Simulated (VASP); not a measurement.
Here is a VASP 6.6.1 calculation.

The input INCAR:

```
  ALGO = Normal
  EDIFF = 1E-6
  ENCUT = 520
  GGA = PE
  ISIF = 2
  ISMEAR = -1
  LASPH = T
  LCHARG = T
  LELF = T
  LREAL = F
  LVHAR = T
  LWAVE = F
  NBANDS = 35
  NELM = 60
  PREC = Accurate
  SIGMA = 0.02
```

KPOINTS

```
k-points
0
Gamma
  4 4 6
```

POSCAR

```
PbS2
1.0
    6.4731851627      0.0000000000      0.0000000000
    0.0000000000      6.4731851627      0.0000000000
    0.0000000000      0.0000000000      4.0737652464
Pb S
2 4
Direct
    0.0000000000      0.0000000000      0.0000000000
    0.5000000000      0.5000000000      0.5000000000
    0.3057980111      0.3057980111      0.0000000000
    0.1942019889      0.8057980111      0.5000000000
    0.8057980111      0.1942019889      0.5000000000
    0.6942019889      0.6942019889      0.0000000000
```

Potentials or basis: VASP PAW PBE potentials, release 64 (Pb_d, S).

Run with:

```sh
$ cat potpaw_PBE.64/Pb_d/POTCAR potpaw_PBE.64/S/POTCAR > POTCAR
$ mpirun -np 1 vasp_std > vasp.out
```

(1) Estimate the band gap on the k mesh.

(2) What does it give for the largest force?

(3) Predict the pressure.

## Answers

(1) zero (bands 26 and 27 overlap by 0.04 eV).

(2) 0.066 eV/Å.

(3) -1.4 GPa.

Caveat: semilocal functionals underestimate gaps, so a narrow gap can read as zero; spin-orbit coupling is left out, which moves the levels of the heavy elements.

Timing: the PBE single point behind this (6 atoms in its input) took 1.9 min of wall time on one MPI rank of Intel Xeon Platinum 8488C (Sapphire Rapids). The host was shared with other jobs, which can slow a run.
